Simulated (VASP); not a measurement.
Write the native input for VASP 6.6.1 that does the following.

```yaml
Task: single point
Functional: PBE
Dispersion: D3(BJ)
Potentials_or_basis: VASP PAW PBE potentials, release 64 (Be, Si)
Cutoff: 520 eV
k_mesh: 12 × 12 × 1
Occupations: gaussian, width 0.02 eV
Spin: no spin polarisation
Dipole_correction: yes
Further_INCAR_settings: ALGO = Normal; EDIFF = 1e-06; NBANDS = 17
```

The structure of Be2Si lies in POSCAR:

```
Be2Si
1.0
    3.6946157579      0.0000000000      0.0000000000
   -1.8473078789      3.1996311036      0.0000000000
    0.0000000000      0.0000000000     33.1038804800
Be Si
4 2
Direct
    0.0000000000      0.0000000000      0.2521381572
    0.3333333333      0.6666666667      0.2372787311
    0.3333333333      0.6666666667      0.3414596020
    0.6666666667      0.3333333333      0.3412462472
    0.6666666667      0.3333333333      0.2264603375
    0.0000000000      0.0000000000      0.3232694442
```

The input as run:

INCAR

```
SYSTEM = Be2Si
PREC     = Accurate       ! precision mode
ENCUT    = 520            ! plane-wave cutoff, eV
EDIFF    = 1E-6           ! SCF threshold, eV
ISMEAR   = 0              ! smearing method
SIGMA    = 0.02           ! smearing width, eV
LREAL    = .False.        ! projectors in reciprocal space
LASPH    = .True.         ! aspherical terms in the spheres
NELM     = 60             ! most SCF steps
ALGO     = Normal         ! electronic algorithm
ISIF     = 2              ! what is computed and relaxed
LWAVE    = .False.        ! write WAVECAR
LCHARG   = .True.         ! write CHGCAR
LDIPOL   = .True.       
IDIPOL   = 3            
DIPOL    = 0.5 0.5 0.287
GGA      = PE             ! functional
IVDW     = 12             ! dispersion correction
LELF     = .True.         ! ELF
LVHAR    = .True.       
LVACPOTAV= .True.       
NBANDS   = 17             ! bands
```

KPOINTS

```
Automatic mesh
0
Gamma
  12 12 1
  0 0 0
```

Potentials or basis: VASP PAW PBE potentials, release 64 (Be, Si).

Command:

```console
$ cat potpaw_PBE.64/Be/POTCAR potpaw_PBE.64/Si/POTCAR > POTCAR
$ mpirun -np 1 vasp_std > vasp.out
```

Results of the run:

```json
{
 "Largest force": "0.009 eV/Å",
 "Band gap on the k mesh": "0.34 eV (least direct gap 0.49 eV)",
 "Dispersion energy per atom": "-0.210 eV"
}
```

Run time: 110 s on 1 thread of Intel(R) Xeon(R) 6975P-C (Granite Rapids) (shared host), peak memory 0.51 GiB.
